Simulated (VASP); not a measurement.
CsPb2Br5, 16 atoms in the cell. It takes space group I4/mcm (No. 140, tetragonal). The conventional cell has a = 8.537 Å, b = 8.537 Å, c = 15.586 Å, α = 90.00°, β = 90.00°, γ = 90.00°. Within 5.1 Å of Cs (site symmetry 422) lie 10 Br at 3.76 to 3.90 Å and 8 Pb at 5.03 Å. Pb (site symmetry m2m) has 8 Br at 2.92 to 3.38 Å within 3.8 Å. Within 4.2 Å of Br (site symmetry 4/m) lie 4 Pb at 3.18 Å and 8 Br at 3.79 Å and 2 Cs at 3.90 Å. Br (site symmetry m) has 3 Pb at 2.92 to 3.38 Å and 4 Br at 3.71 to 3.94 Å and 2 Cs at 3.76 Å within 4.0 Å. 

| Property | Result |
| --- | --- |
| Program | VASP 6.6.1 |
| Task | single point |
| Functional | PBE |
| Potentials or basis | VASP PAW PBE potentials, release 64 (Cs_sv, Pb_d, Br) |
| Cutoff | 520 eV |
| k mesh | 4 × 4 × 4 |
| Occupations | gaussian, width 0.1 eV |
| Spin | no spin polarisation |
| Dipole correction | no |
| Further INCAR settings | LREAL = Auto; ALGO = Normal; EDIFF = 1e-06; NBANDS = 86 |

Potentials or basis: VASP PAW PBE potentials, release 64 (Cs_sv, Pb_d, Br).

Command:

```bash
$ cat potpaw_PBE.64/Cs_sv/POTCAR potpaw_PBE.64/Pb_d/POTCAR potpaw_PBE.64/Br/POTCAR > POTCAR
$ mpirun -np 4 vasp_std > vasp.out
```

Hardware: 4 MPI ranks on Intel(R) Xeon(R) 6975P-C (Granite Rapids), on a shared host.

How long does it take, and how much memory?

Run time: 7.8 min on 4 MPI ranks on Intel(R) Xeon(R) 6975P-C (Granite Rapids), on a shared host, peak memory 1.2 GiB a rank. Counts: scf iterations 15, k points 13.
